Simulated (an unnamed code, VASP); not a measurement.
## As2O in VASP and in the unnamed code

```
As O
1.0
     6.26575    0.00000    0.00000
     0.00000    6.26575    0.00000
     0.00000    0.00000    2.75268
As O
4 2
Direct
  0.20533 0.20533 0.00000
  0.29467 0.70533 0.50000
  0.79467 0.79467 0.00000
  0.70533 0.29467 0.50000
  0.00000 0.00000 0.00000
  0.50000 0.50000 0.50000
```

Alike in both runs: functional PBE; k mesh 8 × 8 × 10; occupations gaussian, width 0.1 eV; no spin polarisation.

The unnamed code relaxed the structure, and its values are those at the end. VASP's run is a single point on that final structure, the one shown.

```csv
,VASP,unnamed code
version,VASP 6.6.1,unnamed code
potentials or method,"VASP PAW PBE potentials, release 64 (As, O)","scalar-relativistic, plane waves, PAW"
plane-wave cutoff (eV),520,420
valence electrons in the cell,32,72
```

VASP gave:

* gap on the k mesh at the Fermi level (eV): none
* pressure (GPa): 0.4
* rms of the force components (eV/Å): 0.061

**Question.** What did the unnamed code give for the same quantities?

**Answer.** gap on the k mesh at the Fermi level (eV): none; pressure (GPa): 0.0; rms of the force components (eV/Å): 0.000.

A gap of «none» marks a metal or a gap that the smearing closes. VASP's potentials hold 32 valence electrons a cell and the unnamed code's 72, so a difference there can come from the potentials and not from the codes.

Time and hardware:

|  | VASP | unnamed code |
| --- | --- | --- |
| wall time | not given | 8.9 min |
| run on | 1 core | 1 thread |
| processor | Intel Xeon Platinum 8488C (Sapphire Rapids) | Arm Neoverse V2 |
| launch command | `mpirun -np 1 vasp_std > vasp.out` | `dft run input.yaml --threads 1 --pin off --max-ram 2560MiB --backend cpu --events-out ev --progress --plain --runs-dir out` |

Each time is that of a single run on a shared host, so it is rough. The unnamed code's time covers its whole relaxation, of 20 steps. The unnamed code was a development build. These times show the scale of the cost.
